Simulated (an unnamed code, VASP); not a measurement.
## W4N in VASP and in the unnamed code

```
W N
1.0
     5.07880   -0.60517   -0.10004
    -1.30565    4.01167   -0.55234
    -0.28828   -1.30550    7.30614
W N
8 2
Direct
  0.25520 0.41697 0.77752
  0.31730 0.25131 0.38439
  0.92727 0.61572 0.50373
  0.48270 0.14869 0.01561
  0.87273 0.78430 0.89626
  0.10626 0.53043 0.15468
  0.54480 0.98302 0.62248
  0.69374 0.86957 0.24533
  0.85548 0.26773 0.87968
  0.94452 0.13227 0.52032
```

Change from the starting cell: the structure that the rattled cell fell into.

Alike in both runs: functional PBE; k mesh 4 × 4 × 2; occupations gaussian, width 0.1 eV; no spin polarisation.

The unnamed code relaxed the structure, and its values are those at the end. VASP's run is a single point on that final structure, the one shown.

|  | VASP | unnamed code |
| --- | --- | --- |
| version | VASP 6.6.1 | unnamed code |
| potentials or method | VASP PAW PBE potentials, release 64 (W_sv, N) | scalar-relativistic, plane waves, PAW |
| plane-wave cutoff (eV) | 520 | 420 |
| valence electrons in the cell | 122 | 122 |

|  | VASP | unnamed code | unnamed code less VASP |
| --- | --- | --- | --- |
| gap on the k mesh at the Fermi level (eV) | none | none | - |
| pressure (GPa) | 1.0 | 0.1 | -0.88 |
| rms of the force components (eV/Å) | 0.035 | 0.014 | -0.0202 |

A gap of «none» marks a metal or a gap that the smearing closes.

The k mesh is coarse, so the values compare programs but aren't converged. Spin-orbit coupling is off throughout.

How long it took:

|  | VASP | unnamed code |
| --- | --- | --- |
| wall time | not given | 5.3 min |
| run on | 1 core | 1 thread |
| processor | AMD EPYC 7R13 | Intel Xeon 6975P-C (Granite Rapids) |
| launch command | `mpirun -np 1 vasp_std > vasp.out` | `dft run input.yaml --threads 1 --pin off --max-ram 2560MiB --backend cpu --events-out ev --progress --plain --runs-dir out` |

Each time is that of a single run on a shared host, so it is rough. The unnamed code's time covers its whole relaxation, of 29 steps. The unnamed code was a development build. These times show the scale of the cost.
